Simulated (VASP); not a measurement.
Write the native input for VASP 6.6.1 that does the following.

```
Task                   : single point
Functional             : PBE
Dispersion             : D3(BJ)
Potentials or basis    : VASP PAW PBE potentials, release 64 (Ga_d, Se)
Cutoff                 : 500 eV
k mesh                 : 4 × 4 × 4
Occupations            : fermi-dirac, width 0.1 eV
Spin                   : no spin polarisation
Dipole correction      : no
Further INCAR settings : ALGO = Normal; EDIFF = 1e-06; NBANDS = 30
```

The structure of Ga3Se lies in POSCAR:

```
Ga3Se
1.0
    4.3413100000      0.0021800000      0.0006200000
    0.0021800000      4.4800900000     -0.0006700000
    0.0006200000     -0.0006700000      4.3779600000
Ga Se
3 1
Direct
    0.0008500000      0.5021400000      0.4971400000
    0.5029777582      0.0050341972      0.5061306835
    0.5008500000      0.4974000000      0.0063700000
    0.9934600000      0.0000500000      0.9935300000
```

These files were run (other wordings do the same):

INCAR

```
SYSTEM = Ga3Se
PREC = Accurate ; ENCUT = 500
EDIFF = 1E-6 ; ISMEAR = -1
SIGMA = 0.1 ; LREAL = .FALSE.
LASPH = .TRUE. ; NELM = 120
ALGO = Normal ; ISIF = 2
LWAVE = .FALSE. ; LCHARG = .FALSE.
GGA = PE ; IVDW = 12
NBANDS = 30 ; GGA_COMPAT = .FALSE.
```

KPOINTS

```
Automatic mesh
0
G
  4 4 4
  0 0 0
```

Potentials or basis: VASP PAW PBE potentials, release 64 (Ga_d, Se).

Command:

```sh
$ cat potpaw_PBE.64/Ga_d/POTCAR potpaw_PBE.64/Se/POTCAR > POTCAR
$ mpirun -np 1 vasp_std > vasp.out
```

Results of the run:

```yaml
Pressure: -1.6 GPa
Largest_force: 0.050 eV/Å
Dispersion_energy_per_atom: -0.300 eV
```

Caveat: the k points lie up to 0.36 Å⁻¹ apart; pairwise dispersion overbinds metals, which lowers pressure and volume.

Run time: 24 s on 1 thread of Intel(R) Xeon(R) 6975P-C (Granite Rapids), with other jobs on the host, peak memory 0.23 GiB.
